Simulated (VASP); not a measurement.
# TaRh3N4: single point with PBE

Crystal: TaRh3N4.

```
Ta Rh N
1.0
     4.35965    0.00000    0.00000
     0.00000    4.35965    0.00000
     0.00000    0.00000    4.35965
Ta Rh N
1 3 4
Direct
  0.00000 0.00000 0.00000
  0.50000 0.00000 0.50000
  0.50000 0.50000 0.00000
  0.00000 0.50000 0.50000
  0.50000 0.00000 0.00000
  0.50000 0.50000 0.50000
  0.00000 0.50000 0.00000
  0.00000 0.00000 0.50000
```

| Quantity | Value |
| --- | --- |
| Program | VASP 6.6.1 |
| Task | single point |
| Functional | PBE |
| Potentials or basis | VASP PAW PBE potentials, release 64 (Ta_pv, Rh_pv, N) |
| Cutoff | 520 eV |
| k mesh | 8 × 8 × 8 |
| Occupations | gaussian, width 0.1 eV |
| Spin | no spin polarisation |

| Item | Value |
| --- | --- |
| Pressure | 0.2 GPa |
| Band gap on the k mesh | zero (bands 38 and 39 overlap by 3.01 eV) |

Levels at points of the mesh, in eV from the Fermi level:
| k point | band 36 | band 37 | band 38 | band 39 | band 40 | band 41 |
| --- | --- | --- | --- | --- | --- | --- |
| (0.00, 0.00, 0.00) | -2.29 | -1.69 | -0.86 | -0.86 | -0.73 | -0.73 |
| (0.50, 0.00, 0.00) | -0.84 | -0.73 | -0.69 | -0.69 | 0.02 | 0.97 |
| (0.50, 0.50, 0.00) | -0.53 | -0.27 | -0.13 | 0.19 | 0.19 | 1.39 |
| (0.50, 0.50, 0.50) | -0.66 | -0.41 | 2.15 | 2.15 | 2.15 | 3.57 |

Run time: 2.4 min on 1 thread of Intel Xeon 8259CL, with other jobs on the host, peak memory 0.22 GiB.

Caveat: spin-orbit coupling is left out, which moves the levels of the heavy elements.
